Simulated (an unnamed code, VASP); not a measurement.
Si: VASP beside the unnamed code

File INCAR:

```
  ALGO = Normal
  EDIFF = 1E-8
  ENCUT = 400
  GGA = PS
  GGA_COMPAT = F
  ISIF = 2
  ISMEAR = -1
  LASPH = T
  LCHARG = F
  LEFG = T
  LREAL = F
  LWAVE = F
  NBANDS = 11
  NELM = 120
  PREC = Accurate
  SIGMA = 0.05
```

File KPOINTS:

```
k-points
0
Gamma
  15 15 8
```

POSCAR

```
Si
1.0
    2.7249406484      0.0000000000      0.0000000000
   -1.3624703242      2.3598678253      0.0000000000
    0.0000000000      0.0000000000      4.6327345904
Si
2
Direct
    0.3333333333      0.6666666667      0.2500000000
    0.6666666667      0.3333333333      0.7500000000
```

Input for the unnamed code:

```yaml
crystal:
  lattice:
    - [2.7249406484, 0.0, 0.0]
    - [-1.3624703242, 2.3598678253, 0.0]
    - [0.0, 0.0, 4.6327345904]
  atoms:
    - { symbol: Si, position: [0.3333333333, 0.6666666667, 0.25] }
    - { symbol: Si, position: [0.6666666667, 0.3333333333, 0.75] }
kpoints:
  mp_grid: { grid: [15, 15, 8] }
scf:
  occupations: { method: fermi_dirac, width: 0.05 }
hamiltonian:
  xc: pbesol
  pseudopotentials: { kind: paw }
output:
  forces: true
  stress: true
  eigenvalues: true
  efg: { contact_densities: true }
```

Change from the starting cell: functional pbesol, volume scaled by 1.04, PAW files.

Alike in both runs: task electric field gradients; functional PBEsol; k mesh 15 × 15 × 8; occupations fermi-dirac, width 0.05 eV; no spin polarisation.

```csv
,VASP,unnamed code
version,VASP 6.6.1,unnamed code
potentials or method,"VASP PAW PBE potentials, release 64 (Si)","PAW with the unnamed code's default frozen-core files, scalar-relativistic"
plane-wave cutoff (eV),400,420
valence electrons in the cell,8,8
```

|  | VASP | unnamed code | unnamed code less VASP |
| --- | --- | --- | --- |
| pressure (GPa) | -5.3 | -5.5 | -0.11 |
| traceless stress, the component that is largest in VASP (GPa) | 0.40 | 0.42 | +0.020 |
| size of Vzz on the site where it differs most (V/Å²) | 2.0 | 2.0 | +0.06 |

VASP's potentials were made for PBE, not for PBEsol. The functional is the same, so the differences come from potentials, cutoffs and numerics.

Time and hardware:

- unnamed code: 1.6 s of wall time on 1 thread (processor not recorded), started by `dft run input.yaml --threads 1 --pin off --max-ram 2048MiB --backend cpu --events-out ev --progress --plain --runs-dir out`.

Each time is that of a single run on a host shared with other jobs, which can slow it. A time includes anything else that the run computed. The unnamed code was a development build. These times show the scale of the cost.
